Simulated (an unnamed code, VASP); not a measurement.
**TaN in VASP and in the unnamed code**

INCAR

```
  ALGO = Normal
  EDIFF = 1E-6
  ENCUT = 700
  GGA = PS
  GGA_COMPAT = False
  ISIF = 2
  ISMEAR = 0
  LASPH = True
  LCHARG = True
  LELF = True
  LREAL = False
  LVHAR = True
  LWAVE = False
  NBANDS = 16
  NELM = 120
  PREC = Accurate
  SIGMA = 0.15
```

The input KPOINTS:

```
k-points
0
Gamma
  18 18 16
```

File POSCAR:

```
TaN
1.0
    2.9379988584      0.0000000000      0.0000000000
   -1.4689994292      2.5443816477      0.0000000000
    0.0000000000      0.0000000000      2.8830000000
Ta N
1 1
Direct
    0.3333333333      0.6666666667      0.5000000000
   -0.1138892619     -0.0833727262     -0.0520291363
```

Input for the unnamed code:

```yaml
crystal:
  lattice:
    - [2.9379988584, 0.0, 0.0]
    - [-1.4689994292, 2.5443816477, 0.0]
    - [0.0, 0.0, 2.883]
  atoms:
    - { symbol: Ta, position: [0.3333333333, 0.6666666667, 0.5] }
    - { symbol: "N", position: [-0.1138892619, -0.0833727262, -0.0520291363] }
basis:
  ecutwfc: 420
kpoints:
  mp_grid: { grid: [18, 18, 16] }
hamiltonian:
  xc: pbesol
scf:
  occupations: { method: gaussian, width: 0.15 }
output:
  forces: true
  stress: true
  eigenvalues: true
```

Alike in both runs: task single point; functional PBEsol; k mesh 18 × 18 × 16; occupations gaussian, width 0.15 eV; no spin polarisation.

```csv
,VASP,unnamed code
version,VASP 6.6.1,unnamed code
potentials or method,"VASP PAW PBE potentials, release 64 (Ta_sv_GW, N)","scalar-relativistic, plane waves, PAW"
plane-wave cutoff (eV),700,420
valence electrons in the cell,18,18
```

|  | VASP | unnamed code | unnamed code less VASP |
| --- | --- | --- | --- |
| gap on the k mesh at the Fermi level (eV) | none | none | - |
| pressure (GPa) | 14.5 | 14.3 | -0.23 |
| traceless stress, the component that is largest in VASP (GPa) | 17.08 | 16.83 | -0.252 |
| rms of the force components (eV/Å) | 3.172 | 3.144 | -0.0289 |

VASP's potentials were made for PBE, not for PBEsol. Atom by atom the forces differ by 0.030 eV/Å (rms over components). A gap of «none» marks a metal or a gap that the smearing closes.

Spin-orbit coupling is off throughout.

Run times:

|  | VASP | unnamed code |
| --- | --- | --- |
| wall time | not given | 48 s |
| run on | 1 core | 1 thread |
| processor | AMD EPYC 9R45 (Zen 5) | Arm Neoverse V2 |
| launch command | `mpirun -np 1 vasp_std > vasp.out` | `dft run input.yaml --threads 1 --pin off --max-ram 2560MiB --backend cpu --events-out ev --progress --plain --runs-dir out` |

Each run was timed once on a shared host, so it is rough. A run may also have computed things that aren't shown. The unnamed code was a development build.
